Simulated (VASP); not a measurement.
# CdS (P6_3mc) in VASP: single point with PBE

Aim: the single point of CdS with PBE.

Program: VASP 6.6.1. These are calculated values, not measurements. Logs are shortened: lines on timing, memory, paths and dates and some standing lists are left out, and cuts for length are marked.

**1. The cell of the first run**

The structure is hexagonal, space group P6_3mc (No. 186). The conventional cell has a = 4.196 Å, b = 4.196 Å, c = 6.829 Å, α = 90.00°, β = 90.00°, γ = 120.00°. Within 3.4 Å of Cd (site symmetry 3m) lie 4 S at 2.57 Å. S (site symmetry 3m) has 4 Cd at 2.57 Å within 3.4 Å.

**2. Single point, PBE**

INCAR

```
ALGO     = Normal         # electronic algorithm
EDIFF    = 1E-6           # SCF threshold, eV
ENCUT    = 500            # plane-wave cutoff, eV
GGA      = PE             # functional
GGA_COMPAT= False        
ISIF     = 2              # what is computed and relaxed
ISMEAR   = 0              # smearing method
LASPH    = True           # aspherical terms in the spheres
LCHARG   = False          # write CHGCAR
LREAL    = False          # projectors in reciprocal space
LWAVE    = False          # write WAVECAR
NBANDS   = 26             # bands
NELM     = 120            # most SCF steps
PREC     = Accurate       # precision mode
SIGMA    = 0.02           # smearing width, eV
```

KPOINTS

```
k-points
0
Gamma
  6 6 4
```

POSCAR

```
CdS
1.0
    4.1962321067      0.0000000000      0.0000000000
   -2.0981160534      3.6340436046      0.0000000000
    0.0000000000      0.0000000000      6.8290468228
Cd S
2 2
Direct
    0.3333333333      0.6666666667      0.0002274276
    0.6666666667      0.3333333333      0.5002274276
    0.3333333333      0.6666666667      0.3767725724
    0.6666666667      0.3333333333      0.8767725724
```

Potentials or basis: VASP PAW PBE potentials, release 64 (Cd, S).

Started as:

```bash
$ cat potpaw_PBE.64/Cd/POTCAR potpaw_PBE.64/S/POTCAR > POTCAR
$ mpirun -np 1 vasp_std > vasp.out
```

OUTCAR:

```text
EDIFF = 1E-6
   ENCUT = 500
   GGA = PE
   ISIF = 2
   ISMEAR = 0
   LASPH = True
   LREAL = False
   NELM = 120
   PREC = Accurate

 ion  position               nearest neighbor table
   1  0.333  0.667  0.000-   4 2.57   4 2.57   4 2.57   3 2.57
   2  0.667  0.333  0.500-   3 2.57   3 2.57   3 2.57   4 2.57
   3  0.333  0.667  0.377-   2 2.57   2 2.57   2 2.57   1 2.57
   4  0.667  0.333  0.877-   1 2.57   1 2.57   1 2.57   2 2.57

  LATTYP: Found a hexagonal cell.
 ALAT       =     4.1962321067
 C/A-ratio  =     1.6274235193

  Lattice vectors:

 A1 = (   4.1962321067,   0.0000000000,   0.0000000000)
 A2 = (  -2.0981160534,   3.6340436046,   0.0000000000)
 A3 = (   0.0000000000,   0.0000000000,   6.8290468228)

Analysis of symmetry for initial positions (statically):
=====================================================================
 Subroutine PRICEL returns:
 Original cell was already a primitive cell.

 Routine SETGRP: Setting up the symmetry group for a
 hexagonal supercell.

 Subroutine GETGRP returns: Found 12 space group operations
 (whereof  6 operations were pure point group operations)
 out of a pool of 24 trial point group operations.

The static configuration has the point symmetry C_3v.
 The point group associated with its full space group is C_6v.

Analysis of symmetry for dynamics (positions and initial velocities):
=====================================================================
 Subroutine PRICEL returns:
 Original cell was already a primitive cell.

 Routine SETGRP: Setting up the symmetry group for a
 hexagonal supercell.

 Subroutine GETGRP returns: Found 12 space group operations
 (whereof  6 operations were pure point group operations)
 out of a pool of 24 trial point group operations.

The dynamic configuration has the point symmetry C_3v.
 The point group associated with its full space group is C_6v.

 Subroutine INISYM returns: Found 12 space group operations
 (whereof  6 operations are pure point group operations),
 and found     1 'primitive' translations

----------------------------------------------------------------------------------------

                                     Primitive cell

  volume of cell :     104.1381

  direct lattice vectors                    reciprocal lattice vectors
     4.196232107  0.000000000  0.000000000     0.238309029  0.137587782  0.000000000
    -2.098116053  3.634043605  0.000000000     0.000000000  0.275175564  0.000000000
     0.000000000  0.000000000  6.829046823     0.000000000  0.000000000  0.146433320

  length of vectors
     4.196232107  4.196232107  6.829046823     0.275175564  0.275175564  0.146433320

  position of ions in fractional coordinates (direct lattice)
     0.333333333  0.666666667  0.000227428
     0.666666667  0.333333333  0.500227428
     0.333333333  0.666666667  0.376772572
     0.666666667  0.333333333  0.876772572

  ion indices of the primitive-cell ions
   primitive index   ion index
                 1           1
                 2           2
                 3           3
                 4           4

----------------------------------------------------------------------------------------

 KPOINTS: k-points

Automatic generation of k-mesh.
 Grid dimensions read from file:
 generate k-points for:    6    6    4

 Generating k-lattice:

  Cartesian coordinates                     Fractional coordinates (reciprocal lattice)
     0.039718172  0.022931297  0.000000000     0.166666667  0.000000000  0.000000000
     0.000000000  0.045862594  0.000000000     0.000000000  0.166666667  0.000000000
     0.000000000  0.000000000  0.036608330     0.000000000  0.000000000  0.250000000

  Length of vectors
     0.045862594  0.045862594  0.036608330

  Shift w.r.t. Gamma in fractional coordinates (k-lattice)
     0.000000000  0.000000000  0.000000000

 Subroutine IBZKPT returns following result:
 ===========================================

 Found     21 irreducible k-points:

 Following reciprocal coordinates:
            Coordinates               Weight
  0.000000  0.000000  0.000000      1.000000
  0.166667  0.000000  0.000000      6.000000
  0.333333  0.000000  0.000000      6.000000
  0.500000  0.000000  0.000000      3.000000
  0.166667  0.166667  0.000000      6.000000
  0.333333  0.166667  0.000000     12.000000
[... 13 lines left out ...]
  0.333333  0.166667  0.500000     12.000000
  0.333333  0.333333  0.500000      2.000000
   k-points           NKPTS =     21   k-points in BZ     NKDIM =     21   number of bands    NBANDS=     26
   number of dos      NEDOS =    301   number of ions     NIONS =      4
   total plane-waves  NPLWV =  51200
   dimension x,y,z NGX =    32 NGY =   32 NGZ =   50
   dimension x,y,z NGXF=    64 NGYF=   64 NGZF=  100
   ions per type =               2   2
   NGX,Y,Z   is equivalent  to a cutoff of  12.68, 12.68, 12.17 a.u.
   NGXF,Y,Z  is equivalent  to a cutoff of  25.36, 25.36, 24.34 a.u.
 SYSTEM =  unknown system
   PREC   = accura    normal or accurate (medium, high low for compatibility)
   ISTART =      0    job   : 0-new  1-cont  2-samecut
   ICHARG =      2    charge: 1-file 2-atom 10-const
   ISPIN  =      1    spin polarized calculation?
   LNONCOLLINEAR =      F non collinear calculations
   LSORBIT =      F    spin-orbit coupling
   LASPH  =      T    aspherical Exc in radial PAW
   ENCUT  =  500.0 eV  36.75 Ry    6.06 a.u.   7.65  7.65 12.45*2*pi/ulx,y,z
   NELM   =    120;   NELMIN=  2; NELMDL= -5     # of ELM steps
   EDIFF  = 0.1E-05   stopping-criterion for ELM
   LREAL  =      F    real-space projection
   EDIFFG = 0.1E-04   stopping-criterion for IOM
   NSW    =      0    number of steps for IOM
   IBRION =     -1    ionic relax: 0-MD 1-quasi-New 2-CG
   NFREE  =      0    steps in history (QN), initial steepest desc. (CG)
   ISIF   =      2    stress and relaxation
   ISYM   =      2    0-nonsym 1-usesym 2-fastsym
   POTIM  = 0.5000    time-step for ionic-motion
   TEBEG  =    0.0;   TEEND  =   0.0 temperature during run
   PSTRESS=    0.0 pullay stress
   NELECT =      36.0000    total number of electrons
   NUPDOWN=      -1.0000    fix difference up-down
   EMIN   =  10.00;   EMAX   =-10.00  energy-range for DOS
   EFERMI =   0.00;   METHOD = LEGACY
   ISMEAR =     0;   SIGMA  =   0.02  broadening in eV -4-tet -1-fermi 0-gaus
   EFERMI_NEDOS =   21; number of points for ismear=-14 and -15
   IALGO  =     38    algorithm
   IMIX   =      4    mixing-type and parameters
     AMIX     =   0.40;   BMIX     =  1.00
     AMIX_MAG =   1.60;   BMIX_MAG =  1.00
  volume/ion in A,a.u.               =      26.03       175.69
  Fermi-wavevector in a.u.,A,eV,Ry     =   1.148962  2.171224 17.961244  1.320114
  Thomas-Fermi vector in A             =   2.285634
   LORBIT       =      0    0 simple, 1 ext, 2 COOP (PROOUT), +10 PAW based schemes
   GGA     = PE    functional components
   LHFCALC =     F    Hartree Fock is set to
   AEXX    =    0.0000 exact exchange contribution
   IVDW    =     0    specifies the selected vdW correction
   LEPSILON=     F    determine dielectric tensor
   LRPA    =     F    only Hartree local field effects (RPA)
 non-spin polarized calculation
 Gauss-broadening in eV      SIGMA  =   0.02
  energy-cutoff  :      500.00
  volume of cell :      104.14
 maximum number of plane-waves:      2665
 NGX is ok and might be reduce to    32

 number of electron      36.0000000 magnetization

 Free energy of the ion-electron system (eV)
  ---------------------------------------------------
  ext. energy  EPLUGINS =         0.00000000
  ---------------------------------------------------
  free energy    TOTEN  =       -12.29722835 eV

  energy without entropy =      -12.29722835  energy(sigma->0) =      -12.29722835

 E-fermi :   1.0614     XC(G=0):  -8.9194

 val. band max:        0.9135645385   @ k =   0.0000   0.0000   0.0000
 cond. band min:       2.0261643608   @ k =   0.0000   0.0000   0.0000
 fundamental gap:      1.1125998224
 Fermi energy:         1.0613716058

 k-point     1 :       0.0000    0.0000    0.0000
  band No.  band energies     occupation
      1     -11.1755      2.00000
      2     -10.7878      2.00000
      3      -6.6362      2.00000
      4      -6.6304      2.00000
      5      -6.6304      2.00000
      6      -6.5560      2.00000
[... 18 lines left out ...]
     25       8.4615      0.00000
     26       8.4653      0.00000

 k-point     2 :       0.1667    0.0000    0.0000
  band No.  band energies     occupation
      1     -11.0900      2.00000
      2     -10.7510      2.00000
      3      -6.6082      2.00000
      4      -6.5970      2.00000
      5      -6.5606      2.00000
      6      -6.5125      2.00000
[... 18 lines left out ...]
     25       8.3731      0.00000
     26       9.0082      0.00000

 k-point     3 :       0.3333    0.0000    0.0000
  band No.  band energies     occupation
      1     -10.9054      2.00000
      2     -10.6894      2.00000
      3      -6.5598      2.00000
      4      -6.5460      2.00000
      5      -6.4321      2.00000
      6      -6.4132      2.00000
[... 18 lines left out ...]
     25       9.2194      0.00000
     26       9.5976      0.00000

 k-point     4 :       0.5000    0.0000    0.0000
  band No.  band energies     occupation
      1     -10.7965      2.00000
      2     -10.6751      2.00000
      3      -6.5451      2.00000
      4      -6.5304      2.00000
      5      -6.3686      2.00000
      6      -6.3625      2.00000
[... 18 lines left out ...]
     25       9.2487      0.00000
     26      10.8547      0.00000
[... 409 lines left out ...]
      1     -10.8211      2.00000
      2     -10.8211      2.00000
      3      -6.5195      2.00000
      4      -6.5195      2.00000
      5      -6.4955      2.00000
      6      -6.4955      2.00000
[... 18 lines left out ...]
     25       8.8673      0.00000
     26       8.8673      0.00000

 k-point    20 :       0.3333    0.1667    0.5000
  band No.  band energies     occupation
      1     -10.7277      2.00000
      2     -10.7277      2.00000
      3      -6.4933      2.00000
      4      -6.4933      2.00000
      5      -6.4535      2.00000
      6      -6.4535      2.00000
[... 18 lines left out ...]
     25       9.3179      0.00000
     26       9.3179      0.00000

 k-point    21 :       0.3333    0.3333    0.5000
  band No.  band energies     occupation
      1     -10.6977      2.00000
      2     -10.6977      2.00000
      3      -6.4663      2.00000
      4      -6.4663      2.00000
      5      -6.4530      2.00000
      6      -6.4530      2.00000
[... 18 lines left out ...]
     25      10.2303      0.00000
     26      10.2304      0.00000

------------------------ aborting loop because EDIFF is reached ----------------------------------------

  FORCE on cell =-STRESS in cart. coord.  units (eV):
  Direction    XX          YY          ZZ          XY          YZ          ZX
  --------------------------------------------------------------------------------------
  -------------------------------------------------------------------------------------
  Total        0.1913610      0.1913610      0.1813348     -0.0000000     -0.0000000      0.0000000
  in kB        2.9441124      2.9441124      2.7898576     -0.0000000     -0.0000000      0.0000000
  external PRESSURE =       2.8926941 kB  Pullay stress =       0.0000000 kB

 VOLUME and BASIS-vectors are now :
 -----------------------------------------------------------------------------
  energy-cutoff  :      500.00
  volume of cell :      104.14
      direct lattice vectors                 reciprocal lattice vectors
     4.196232107  0.000000000  0.000000000     0.238309029  0.137587782  0.000000000
    -2.098116053  3.634043605  0.000000000     0.000000000  0.275175564  0.000000000
     0.000000000  0.000000000  6.829046823     0.000000000  0.000000000  0.146433320

 POSITION                                       TOTAL-FORCE (eV/Angst)
 -----------------------------------------------------------------------------------
     -0.00000      2.42270      0.00155        -0.000000     -0.000000      0.001038
      2.09812      1.21135      3.41608         0.000000     -0.000000      0.001038
     -0.00000      2.42270      2.57300        -0.000000      0.000000     -0.001038
      2.09812      1.21135      5.98752         0.000000     -0.000000     -0.001038
 -----------------------------------------------------------------------------------
    total drift:                               -0.000000      0.000000     -0.000303

  FREE ENERGIE OF THE ION-ELECTRON SYSTEM (eV)
  ---------------------------------------------------
  free  energy   TOTEN  =       -12.2972283454 eV

  energy  without entropy=      -12.2972283454  energy(sigma->0) =      -12.29722835
```

Wall time 38 s (1 thread of Intel Xeon 8481C, shared host); peak memory 0.23 GiB.

What came out:

```
Free energy            : -12.2972 eV
Pressure               : 0.3 GPa
Band gap on the k mesh : 1.11 eV
```

Levels at points of the mesh, in eV from the valence-band top:
```tsv
k point	band 14	band 15	band 16	band 17	band 18	band 19	band 20	band 21	band 22	band 23
(0.00, 0.00, 0.00)	-0.69	-0.69	-0.04	0.00	0.00	1.11	2.74	6.48	6.48	6.78
(0.50, 0.00, 0.00)	-3.34	-2.45	-1.72	-1.19	-0.69	3.62	3.88	5.12	6.25	7.03
(0.00, 0.00, 0.50)	-2.37	-0.36	-0.36	-0.36	-0.36	2.76	2.76	6.14	6.14	6.83
(0.50, 0.00, 0.50)	-3.91	-1.24	-1.24	-1.23	-1.23	3.45	3.45	5.35	5.35	7.80
```
